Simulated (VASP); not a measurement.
# LiH12ClO6 in VASP: a series of runs

The runs below take LiH12ClO6 through single point, with PBE.

Everything below comes from runs of VASP 6.6.1. Logs are shortened: lines on timing, memory, paths and dates and some standing lists are left out, and cuts for length are marked.

### 1 The cell of the first run

The cell holds a disordered packing, 20 atoms: a = 6.073 Å, b = 6.073 Å, c = 6.073 Å, α = 90.00°, β = 90.00°, γ = 90.00°.

### 2 Single point, PBE

Contents of INCAR:

```
SYSTEM = LiH12ClO6
PREC = Accurate ; ENCUT = 650
EDIFF = 1E-6 ; ISMEAR = -1
SIGMA = 0.02 ; LREAL = .False.
LASPH = .True. ; NELM = 120
ALGO = Normal ; ISIF = 2
LWAVE = .False. ; LCHARG = .True.
GGA = PE ; LELF = .True.
LVHAR = .True. ; NBANDS = 45
GGA_COMPAT = .False.
```

Contents of KPOINTS:

```
regular mesh
0
Gamma
  1 1 1
  0 0 0
```

Contents of POSCAR:

```
LiH12ClO6
1.0
    6.0731780000      0.0000000000      0.0000000000
    0.0000000000      6.0731780000      0.0000000000
    0.0000000000      0.0000000000      6.0731780000
O H Li Cl
6 12 1 1
Direct
    0.7692842199      0.4198296180      0.1660580342
    0.4433263771      0.3441032026      0.8632877218
    1.0096690728      0.6696823311      0.9079924876
    0.6070297956      0.8986728201      0.2277720166
    0.0087268972      0.8871961270      0.4667408069
    0.8236544359      0.3366606413      0.5715459023
    0.6446542486      0.5235315020      0.2006198402
    0.8972896892      0.5155126361      0.2287270355
    0.5411664206      0.2963357899      0.7371264271
    0.5346130148      0.3822051651      0.9780875845
    0.8757852973      0.7663368339      0.9060001205
    1.0828103507      0.7492617539      0.7898994563
    0.5502061688      0.8940623838      0.0789701866
    0.7497557292      0.9279984878      0.2659233765
    0.0671806425      1.0215409461      0.4148404674
    0.1088392272      0.7772701541      0.4212621464
    0.8283636673      0.2713406391      0.4292480807
    0.8936342719      0.2096101909      0.6713947788
    0.1644608474      0.4346488774      0.7983464341
    0.2790137223      0.5520668092      0.3793730399
```

Potentials or basis: VASP PAW PBE potentials, release 64 (O, H, Li_sv, Cl).

Command:

```console
> cat potpaw_PBE.64/O/POTCAR potpaw_PBE.64/H/POTCAR potpaw_PBE.64/Li_sv/POTCAR potpaw_PBE.64/Cl/POTCAR > POTCAR
> mpirun -np 1 vasp_gam > vasp.out
```

OUTCAR:

```text
SYSTEM = LiH12ClO6
   PREC = Accurate
   ENCUT = 650
   EDIFF = 1E-6
   ISMEAR = -1
   LREAL = .False.
   LASPH = .True.
   NELM = 120
   ISIF = 2
   GGA = PE

 ion  position               nearest neighbor table
   1  0.769  0.420  0.166-   7 1.01   8 1.04
   2  0.443  0.344  0.863-  10 0.92   9 1.01  19 1.82
   3  0.010  0.670  0.908-  12 0.97  11 1.00  19 1.83
   4  0.607  0.899  0.228-  14 0.91  13 0.97
   5  0.009  0.887  0.467-  15 0.94  16 0.94
   6  0.824  0.337  0.572-  17 0.95  18 1.07
   7  0.645  0.524  0.201-   1 1.01
   8  0.897  0.516  0.229-   1 1.04
   9  0.541  0.296  0.737-   2 1.01
  10  0.535  0.382  0.978-   2 0.92
  11  0.876  0.766  0.906-   3 1.00
  12  0.083  0.749  0.790-   3 0.97
  13  0.550  0.894  0.079-   4 0.97
  14  0.750  0.928  0.266-   4 0.91
  15  0.067  0.022  0.415-   5 0.94
  16  0.109  0.777  0.421-   5 0.94  20 1.73
  17  0.828  0.271  0.429-   6 0.95
  18  0.894  0.210  0.671-   6 1.07
  19  0.164  0.435  0.798-   2 1.82   3 1.83
  20  0.279  0.552  0.379-  16 1.73

  LATTYP: Found a simple cubic cell.
 ALAT       =     6.0731780000

  Lattice vectors:

 A1 = (   6.0731780000,   0.0000000000,   0.0000000000)
 A2 = (   0.0000000000,   6.0731780000,   0.0000000000)
 A3 = (   0.0000000000,   0.0000000000,   6.0731780000)

Analysis of symmetry for initial positions (statically):
=====================================================================
 Subroutine PRICEL returns:
 Original cell was already a primitive cell.

 Routine SETGRP: Setting up the symmetry group for a
 simple cubic supercell.

 Subroutine GETGRP returns: Found  1 space group operations
 (whereof  1 operations were pure point group operations)
 out of a pool of 48 trial point group operations.

The static configuration has the point symmetry C_1 .

Analysis of symmetry for dynamics (positions and initial velocities):
=====================================================================
 Subroutine PRICEL returns:
 Original cell was already a primitive cell.

 Routine SETGRP: Setting up the symmetry group for a
 simple cubic supercell.

 Subroutine GETGRP returns: Found  1 space group operations
 (whereof  1 operations were pure point group operations)
 out of a pool of 48 trial point group operations.

The dynamic configuration has the point symmetry C_1 .

 Subroutine INISYM returns: Found  1 space group operations
 (whereof  1 operations are pure point group operations),
 and found     1 'primitive' translations

----------------------------------------------------------------------------------------

                                     Primitive cell

  volume of cell :     224.0000

  direct lattice vectors                    reciprocal lattice vectors
     6.073178000  0.000000000  0.000000000     0.164658437  0.000000000  0.000000000
     0.000000000  6.073178000  0.000000000     0.000000000  0.164658437  0.000000000
     0.000000000  0.000000000  6.073178000     0.000000000  0.000000000  0.164658437

  length of vectors
     6.073178000  6.073178000  6.073178000     0.164658437  0.164658437  0.164658437

  position of ions in fractional coordinates (direct lattice)
     0.769284220  0.419829618  0.166058034
     0.443326377  0.344103203  0.863287722
     0.009669073  0.669682331  0.907992488
     0.607029796  0.898672820  0.227772017
     0.008726897  0.887196127  0.466740807
     0.823654436  0.336660641  0.571545902
[... 12 lines left out ...]
     0.164460847  0.434648877  0.798346434
     0.279013722  0.552066809  0.379373040

  ion indices of the primitive-cell ions
   primitive index   ion index
                 1           1
                 2           2
                 3           3
                 4           4
                 5           5
                 6           6
[... 12 lines left out ...]
                19          19
                20          20

----------------------------------------------------------------------------------------

 KPOINTS: regular mesh

Automatic generation of k-mesh.
 Grid dimensions read from file:
 generate k-points for:    1    1    1

 Generating k-lattice:

  Cartesian coordinates                     Fractional coordinates (reciprocal lattice)
     0.164658437  0.000000000  0.000000000     1.000000000  0.000000000  0.000000000
     0.000000000  0.164658437  0.000000000     0.000000000  1.000000000  0.000000000
     0.000000000  0.000000000  0.164658437     0.000000000  0.000000000  1.000000000

  Length of vectors
     0.164658437  0.164658437  0.164658437

  Shift w.r.t. Gamma in fractional coordinates (k-lattice)
     0.000000000  0.000000000  0.000000000

 Subroutine IBZKPT returns following result:
 ===========================================

 Found      1 irreducible k-points:

 Following reciprocal coordinates:
            Coordinates               Weight
  0.000000  0.000000  0.000000      1.000000
   k-points           NKPTS =      1   k-points in BZ     NKDIM =      1   number of bands    NBANDS=     45
   number of dos      NEDOS =    301   number of ions     NIONS =     20
   total plane-waves  NPLWV = 125000
   dimension x,y,z NGX =    50 NGY =   50 NGZ =   50
   dimension x,y,z NGXF=   100 NGYF=  100 NGZF=  100
   ions per type =               6  12   1   1
   NGX,Y,Z   is equivalent  to a cutoff of  13.69, 13.69, 13.69 a.u.
   NGXF,Y,Z  is equivalent  to a cutoff of  27.37, 27.37, 27.37 a.u.
 SYSTEM =  LiH12ClO6
   PREC   = accura    normal or accurate (medium, high low for compatibility)
   ISTART =      0    job   : 0-new  1-cont  2-samecut
   ICHARG =      2    charge: 1-file 2-atom 10-const
   ISPIN  =      1    spin polarized calculation?
   LNONCOLLINEAR =      F non collinear calculations
   LSORBIT =      F    spin-orbit coupling
   LASPH  =      T    aspherical Exc in radial PAW
   ENCUT  =  650.0 eV  47.77 Ry    6.91 a.u.  12.62 12.62 12.62*2*pi/ulx,y,z
   NELM   =    120;   NELMIN=  2; NELMDL= -5     # of ELM steps
   EDIFF  = 0.1E-05   stopping-criterion for ELM
   LREAL  =      F    real-space projection
   EDIFFG = 0.1E-04   stopping-criterion for IOM
   NSW    =      0    number of steps for IOM
   IBRION =     -1    ionic relax: 0-MD 1-quasi-New 2-CG
   NFREE  =      0    steps in history (QN), initial steepest desc. (CG)
   ISIF   =      2    stress and relaxation
   ISYM   =      2    0-nonsym 1-usesym 2-fastsym
   POTIM  = 0.5000    time-step for ionic-motion
   TEBEG  =    0.0;   TEEND  =   0.0 temperature during run
   PSTRESS=    0.0 pullay stress
   NELECT =      58.0000    total number of electrons
   NUPDOWN=      -1.0000    fix difference up-down
   EMIN   =  10.00;   EMAX   =-10.00  energy-range for DOS
   EFERMI =   0.00;   METHOD = LEGACY
   ISMEAR =    -1;   SIGMA  =   0.02  broadening in eV -4-tet -1-fermi 0-gaus
   EFERMI_NEDOS =   21; number of points for ismear=-14 and -15
   IALGO  =     38    algorithm
   IMIX   =      4    mixing-type and parameters
     AMIX     =   0.40;   BMIX     =  1.00
     AMIX_MAG =   1.60;   BMIX_MAG =  1.00
  volume/ion in A,a.u.               =      11.20        75.58
  Fermi-wavevector in a.u.,A,eV,Ry     =   1.043442  1.971819 14.813621  1.088770
  Thomas-Fermi vector in A             =   2.178151
   LORBIT       =      0    0 simple, 1 ext, 2 COOP (PROOUT), +10 PAW based schemes
   GGA     = PE    functional components
   LHFCALC =     F    Hartree Fock is set to
   AEXX    =    0.0000 exact exchange contribution
   IVDW    =     0    specifies the selected vdW correction
   LEPSILON=     F    determine dielectric tensor
   LRPA    =     F    only Hartree local field effects (RPA)
 non-spin polarized calculation
  energy-cutoff  :      650.00
  volume of cell :      224.00
 maximum number of plane-waves:      4193
 NGX is ok and might be reduce to    50

 number of electron      58.0000002 magnetization

 Free energy of the ion-electron system (eV)
  ---------------------------------------------------
  ext. energy  EPLUGINS =         0.00000000
  ---------------------------------------------------
  free energy    TOTEN  =       -91.83815758 eV

  energy without entropy =      -91.83815758  energy(sigma->0) =      -91.83815758

 E-fermi :  -1.5478     XC(G=0):  -6.8826

 val. band max:       -2.1492947409   @ k =   0.0000   0.0000   0.0000
 cond. band min:       1.0369530021   @ k =   0.0000   0.0000   0.0000
 fundamental gap:      3.1862477430
 Fermi energy:        -1.5477808202

 k-point     1 :       0.0000    0.0000    0.0000
  band No.  band energies     occupation
      1     -46.3710      2.00000
      2     -22.6280      2.00000
      3     -22.2163      2.00000
      4     -22.0319      2.00000
      5     -21.7738      2.00000
      6     -21.4710      2.00000
[... 33 lines left out ...]
     40       7.3914      0.00000
     41       8.0050      0.00000
 [bands above 41 left out]

------------------------ aborting loop because EDIFF is reached ----------------------------------------

  FORCE on cell =-STRESS in cart. coord.  units (eV):
  Direction    XX          YY          ZZ          XY          YZ          ZX
  --------------------------------------------------------------------------------------
  -------------------------------------------------------------------------------------
  Total        5.8480137      5.1306095      3.4591172      0.9111429      1.6235855     -1.0376116
  in kB       41.8283689     36.6970801     24.7416025      6.5170201     11.6128203     -7.4215967
  external PRESSURE =      34.4223505 kB  Pullay stress =       0.0000000 kB

 VOLUME and BASIS-vectors are now :
 -----------------------------------------------------------------------------
  energy-cutoff  :      650.00
  volume of cell :      224.00
      direct lattice vectors                 reciprocal lattice vectors
     6.073178000  0.000000000  0.000000000     0.164658437  0.000000000  0.000000000
     0.000000000  6.073178000  0.000000000     0.000000000  0.164658437  0.000000000
     0.000000000  0.000000000  6.073178000     0.000000000  0.000000000  0.164658437

 POSITION                                       TOTAL-FORCE (eV/Angst)
 -----------------------------------------------------------------------------------
      4.67200      2.54970      1.00850         0.936210      2.108776      0.865129
      2.69240      2.08980      5.24290        -1.490210     -1.586580     -3.488716
      0.05872      4.06710      5.51440        -0.986204      1.787635     -0.342310
      3.68660      5.45780      1.38330        -4.395695     -1.075547     -0.193669
      0.05300      5.38810      2.83460        -3.354490      2.245849      1.693799
      5.00220      2.04460      3.47110         1.450087     -2.426106      4.407389
[... 12 lines left out ...]
      0.99880      2.63970      4.84850         0.032192     -0.097285     -0.495318
      1.69450      3.35280      2.30400         0.614410     -1.455852      0.071569
 -----------------------------------------------------------------------------------
    total drift:                               -0.000159     -0.000869     -0.001917

  FREE ENERGIE OF THE ION-ELECTRON SYSTEM (eV)
  ---------------------------------------------------
  free  energy   TOTEN  =       -91.8381575841 eV

  energy  without entropy=      -91.8381575841  energy(sigma->0) =      -91.83815758
```

Wall time 40 s (1 thread of AMD EPYC (Zen 3), shared host); peak memory 0.31 GiB.

Results:

* Free energy: -91.8382 eV
* Pressure: 3.4 GPa
* Largest force: 5.236 eV/Å

Forces in eV/Å, atoms in the order of the input:
```
O    0.936  2.109  0.865
O   -1.490 -1.587 -3.489
O   -0.986  1.788 -0.342
O   -4.396 -1.076 -0.194
O   -3.354  2.246  1.694
O    1.450 -2.426  4.407
H    0.468 -0.630  0.400
H   -1.261 -1.409 -1.063
H   -0.522  0.823  0.832
H    2.069  0.481  2.267
H    0.577 -1.368  0.432
H    0.559  0.448 -0.656
H    0.812  0.471  0.044
H    3.552  0.627  0.066
H    0.892  1.342 -0.493
H    1.903 -2.122 -0.866
H   -0.342 -0.231 -1.561
H   -1.514  2.066 -1.919
Li   0.032 -0.097 -0.495
Cl   0.614 -1.456  0.072
```

Stress tensor (GPa, compression positive):
```
 4.18  0.65 -0.74
 0.65  3.67  1.16
-0.74  1.16  2.47
```

Caveat: the k points lie up to 1.03 Å⁻¹ apart, too coarse for converged energies, forces and pressures.

[end of part 1 of 2]
